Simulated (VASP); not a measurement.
# C (Fd-3m) in VASP: relaxation of cell and atoms with LDA

Aim: the relaxation of cell and atoms of C with LDA.

All numbers are computed with VASP 6.6.1; they aren't measurements. Logs are shortened: lines on timing, memory, paths and dates and some standing lists are left out, and cuts for length are marked.

## 1. The cell of the first run

It takes space group Fd-3m (No. 227, cubic). Conventional cell: a = 3.532 Å, b = 3.532 Å, c = 3.532 Å, α = 90.00°, β = 90.00°, γ = 90.00°. Within 2.0 Å of C (site symmetry -43m) lie 4 C at 1.53 Å.

## 2. Relaxation of cell and atoms, LDA

INCAR reads:

```
SYSTEM = C
ALGO = Normal
EDIFF = 1E-7
EDIFFG = -0.002
ENCUT = 600
GGA = CA
GGA_COMPAT = .FALSE.
IBRION = 2
ISIF = 3
ISMEAR = 0
LASPH = .TRUE.
LCHARG = .FALSE.
LREAL = .FALSE.
LWAVE = .FALSE.
NELM = 120
NELMIN = 4
NSW = 100
PREC = Accurate
SIGMA = 0.02
```

KPOINTS reads:

```
k-points
0
G
  12 12 12
  0 0 0
```

POSCAR reads:

```
C
1.0
    0.0000000000      1.7657957120      1.7657957120
    1.7657957120      0.0000000000      1.7657957120
    1.7657957120      1.7657957120      0.0000000000
C
2
Direct
    0.0000000000      0.0000000000      0.0000000000
    0.2500000000      0.2500000000      0.2500000000
```

Potentials or basis: VASP PAW LDA potentials, release 64 (C).

Launch:

```bash
> cat potpaw_LDA.64/C/POTCAR > POTCAR
> mpirun -np 1 vasp_std > vasp.out
```

OUTCAR:

```text
SYSTEM = C
   EDIFF = 1E-7
   EDIFFG = -0.002
   ENCUT = 600
   GGA = CA
   IBRION = 2
   ISIF = 3
   ISMEAR = 0
   LASPH = .TRUE.
   LREAL = .FALSE.
   NELM = 120
   NELMIN = 4
   NSW = 100
   PREC = Accurate

 ion  position               nearest neighbor table
   1  0.000  0.000  0.000-   2 1.53   2 1.53   2 1.53   2 1.53
   2  0.250  0.250  0.250-   1 1.53   1 1.53   1 1.53   1 1.53

  LATTYP: Found a face centered cubic cell.
 ALAT       =     3.5315914240

  Lattice vectors:

 A1 = (   0.0000000000,   1.7657957120,   1.7657957120)
 A2 = (   1.7657957120,   0.0000000000,   1.7657957120)
 A3 = (   1.7657957120,   1.7657957120,   0.0000000000)

Analysis of symmetry for initial positions (statically):
=====================================================================
 Subroutine PRICEL returns:
 Original cell was already a primitive cell.

 Routine SETGRP: Setting up the symmetry group for a
 face centered cubic supercell.

 Subroutine GETGRP returns: Found 48 space group operations
 (whereof 24 operations were pure point group operations)
 out of a pool of 48 trial point group operations.

The static configuration has the point symmetry T_d .
 The point group associated with its full space group is O_h .

Analysis of symmetry for dynamics (positions and initial velocities):
=====================================================================
 Subroutine PRICEL returns:
 Original cell was already a primitive cell.

 Routine SETGRP: Setting up the symmetry group for a
 face centered cubic supercell.

 Subroutine GETGRP returns: Found 48 space group operations
 (whereof 24 operations were pure point group operations)
 out of a pool of 48 trial point group operations.

The dynamic configuration has the point symmetry T_d .
 The point group associated with its full space group is O_h .

 Subroutine INISYM returns: Found 48 space group operations
 (whereof 24 operations are pure point group operations),
 and found     1 'primitive' translations

----------------------------------------------------------------------------------------

                                     Primitive cell

  volume of cell :      11.0116

  direct lattice vectors                    reciprocal lattice vectors
     0.000000000  1.765795712  1.765795712    -0.283158463  0.283158463  0.283158463
     1.765795712  0.000000000  1.765795712     0.283158463 -0.283158463  0.283158463
     1.765795712  1.765795712  0.000000000     0.283158463  0.283158463 -0.283158463

  length of vectors
     2.497212244  2.497212244  2.497212244     0.490444845  0.490444845  0.490444845

  position of ions in fractional coordinates (direct lattice)
     0.000000000  0.000000000  0.000000000
     0.250000000  0.250000000  0.250000000

  ion indices of the primitive-cell ions
   primitive index   ion index
                 1           1
                 2           2

----------------------------------------------------------------------------------------

 KPOINTS: k-points

Automatic generation of k-mesh.
 Grid dimensions read from file:
 generate k-points for:   12   12   12

 Generating k-lattice:

  Cartesian coordinates                     Fractional coordinates (reciprocal lattice)
    -0.023596539  0.023596539  0.023596539     0.083333333  0.000000000  0.000000000
     0.023596539 -0.023596539  0.023596539     0.000000000  0.083333333  0.000000000
     0.023596539  0.023596539 -0.023596539     0.000000000  0.000000000  0.083333333

  Length of vectors
     0.040870404  0.040870404  0.040870404

  Shift w.r.t. Gamma in fractional coordinates (k-lattice)
     0.000000000  0.000000000  0.000000000

 Subroutine IBZKPT returns following result:
 ===========================================

 Found     72 irreducible k-points:

 Following reciprocal coordinates:
            Coordinates               Weight
  0.000000  0.000000  0.000000      1.000000
  0.083333  0.000000  0.000000      8.000000
  0.166667  0.000000  0.000000      8.000000
  0.250000  0.000000  0.000000      8.000000
  0.333333  0.000000  0.000000      8.000000
  0.416667  0.000000  0.000000      8.000000
[... 16 lines left out ...]
  0.500000  0.166667  0.000000     24.000000
 -0.416667  0.166667  0.000000     24.000000
 [... further k-points ...]
   k-points           NKPTS =     72   k-points in BZ     NKDIM =     72   number of bands    NBANDS=      8
   number of dos      NEDOS =    301   number of ions     NIONS =      2
   total plane-waves  NPLWV =   8000
   dimension x,y,z NGX =    20 NGY =   20 NGZ =   20
   dimension x,y,z NGXF=    40 NGYF=   40 NGZF=   40
   ions per type =               2
   NGX,Y,Z   is equivalent  to a cutoff of  13.31, 13.31, 13.31 a.u.
   NGXF,Y,Z  is equivalent  to a cutoff of  26.63, 26.63, 26.63 a.u.
 SYSTEM =  C
   PREC   = accura    normal or accurate (medium, high low for compatibility)
   ISTART =      0    job   : 0-new  1-cont  2-samecut
   ICHARG =      2    charge: 1-file 2-atom 10-const
   ISPIN  =      1    spin polarized calculation?
   LNONCOLLINEAR =      F non collinear calculations
   LSORBIT =      F    spin-orbit coupling
   LASPH  =      T    aspherical Exc in radial PAW
   ENCUT  =  600.0 eV  44.10 Ry    6.64 a.u.   4.99  4.99  4.99*2*pi/ulx,y,z
   NELM   =    120;   NELMIN=  4; NELMDL= -5     # of ELM steps
   EDIFF  = 0.1E-06   stopping-criterion for ELM
   LREAL  =      F    real-space projection
   EDIFFG = -.2E-02   stopping-criterion for IOM
   NSW    =    100    number of steps for IOM
   IBRION =      2    ionic relax: 0-MD 1-quasi-New 2-CG
   NFREE  =      1    steps in history (QN), initial steepest desc. (CG)
   ISIF   =      3    stress and relaxation
   ISYM   =      2    0-nonsym 1-usesym 2-fastsym
   POTIM  = 0.5000    time-step for ionic-motion
   TEBEG  =    0.0;   TEEND  =   0.0 temperature during run
   PSTRESS=    0.0 pullay stress
   NELECT =       8.0000    total number of electrons
   NUPDOWN=      -1.0000    fix difference up-down
   EMIN   =  10.00;   EMAX   =-10.00  energy-range for DOS
   EFERMI =   0.00;   METHOD = LEGACY
   ISMEAR =     0;   SIGMA  =   0.02  broadening in eV -4-tet -1-fermi 0-gaus
   EFERMI_NEDOS =   21; number of points for ismear=-14 and -15
   IALGO  =     38    algorithm
   IMIX   =      4    mixing-type and parameters
     AMIX     =   0.40;   BMIX     =  1.00
     AMIX_MAG =   1.60;   BMIX_MAG =  1.00
  volume/ion in A,a.u.               =       5.51        37.16
  Fermi-wavevector in a.u.,A,eV,Ry     =   1.471706  2.781121 29.469108  2.165918
  Thomas-Fermi vector in A             =   2.586809
   LORBIT       =      0    0 simple, 1 ext, 2 COOP (PROOUT), +10 PAW based schemes
   GGA     = CA    functional components
   LHFCALC =     F    Hartree Fock is set to
   AEXX    =    0.0000 exact exchange contribution
   IVDW    =     0    specifies the selected vdW correction
   LEPSILON=     F    determine dielectric tensor
   LRPA    =     F    only Hartree local field effects (RPA)
 conjugate gradient relaxation of ions
 non-spin polarized calculation
 Gauss-broadening in eV      SIGMA  =   0.02
  energy-cutoff  :      600.00
  volume of cell :       11.01
 maximum number of plane-waves:       380
   NGX =  9   NGY =  9   NGZ =  9

--------------------------------------- Ionic step        1  -------------------------------------------

 number of electron       7.9999998 magnetization

 Free energy of the ion-electron system (eV)
  ---------------------------------------------------
  ext. energy  EPLUGINS =         0.00000000
  ---------------------------------------------------
  free energy    TOTEN  =       -20.25206471 eV

  energy without entropy =      -20.25206471  energy(sigma->0) =      -20.25206471

------------------------ aborting loop because EDIFF is reached ----------------------------------------

  FORCE on cell =-STRESS in cart. coord.  units (eV):
  Direction    XX          YY          ZZ          XY          YZ          ZX
  --------------------------------------------------------------------------------------
  -------------------------------------------------------------------------------------
  Total        0.0612933      0.0612933      0.0612933     -0.0000000      0.0000000     -0.0000000
  in kB        8.9180906      8.9180906      8.9180906     -0.0000000      0.0000000     -0.0000000
  external PRESSURE =       8.9180906 kB  Pullay stress =       0.0000000 kB
[... 57 lines left out ...]
  energy  without entropy=      -20.2520219371  energy(sigma->0) =      -20.25202194

--------------------------------------- Ionic step        3  -------------------------------------------

 number of electron       7.9999998 magnetization

 Free energy of the ion-electron system (eV)
  ---------------------------------------------------
  ext. energy  EPLUGINS =         0.00000000
  ---------------------------------------------------
  free energy    TOTEN  =       -20.25212338 eV

  energy without entropy =      -20.25212338  energy(sigma->0) =      -20.25212338

 E-fermi :  10.2342     XC(G=0): -13.6345

 val. band max:       10.1327786563   @ k =   0.0000   0.0000   0.0000
 cond. band min:      14.3257163450   @ k =   0.3333   0.3333   0.0000
 fundamental gap:      4.1929376887
 Fermi energy:        10.2341993681

 k-point     1 :       0.0000    0.0000    0.0000
  band No.  band energies     occupation
      1     -11.5589      2.00000
      2      10.1328      2.00000
      3      10.1328      2.00000
      4      10.1328      2.00000
      5      15.7539      0.00000
      6      15.7539      0.00000
      7      15.7539      0.00000
      8      24.3288      0.00000
[... 243 lines left out ...]
 k-point    24 :      -0.4167    0.1667    0.0000
  band No.  band energies     occupation
      1      -5.1746      2.00000
      2      -2.6335      2.00000
      3       4.5851      2.00000
      4       6.4585      2.00000
      5      17.7219      0.00000
      6      20.4588      0.00000
      7      21.7555      0.00000
      8      25.7088      0.00000

 [... further k-points ...]

------------------------ aborting loop because EDIFF is reached ----------------------------------------

  FORCE on cell =-STRESS in cart. coord.  units (eV):
  Direction    XX          YY          ZZ          XY          YZ          ZX
  --------------------------------------------------------------------------------------
  -------------------------------------------------------------------------------------
  Total        0.0001068      0.0001068      0.0001068     -0.0000000      0.0000000     -0.0000000
  in kB        0.0155124      0.0155124      0.0155124     -0.0000000      0.0000000     -0.0000000
  external PRESSURE =       0.0155124 kB  Pullay stress =       0.0000000 kB
[... 17 lines left out ...]
  FREE ENERGIE OF THE ION-ELECTRON SYSTEM (eV)
  ---------------------------------------------------
  free  energy   TOTEN  =       -20.2521233814 eV

  energy  without entropy=      -20.2521233814  energy(sigma->0) =      -20.25212338

 reached required accuracy - stopping structural energy minimisation
```

Run time: 7.8 s. Hardware: 1 thread of Intel Xeon 8481C, shared host; peak memory 0.11 GiB.

What came out:

```
Free energy                           : -20.2521 eV
Relaxed volume                        : 5.52 Å³/atom
Relaxed cell                          : a = 2.499 Å, b = 2.499 Å, c = 2.499 Å, α = 60.00°, β = 60.00°, γ = 60.00°
Space group after relaxing (to 0.1 Å) : Fd-3m (No. 227)
Energy gained by relaxing             : 0.0 meV/atom
Ionic steps                           : 3
Pressure after relaxing               : 0.0 GPa
Band gap on the k mesh                : 4.19 eV (least direct gap 5.62 eV)
```

Final structure:
```
C
1.0
     0.00000    1.76692    1.76692
     1.76692    0.00000    1.76692
     1.76692    1.76692    0.00000
C
2
Direct
  0.00000 0.00000 0.00000
  0.25000 0.25000 0.25000
```

A k mesh can miss the band edges.
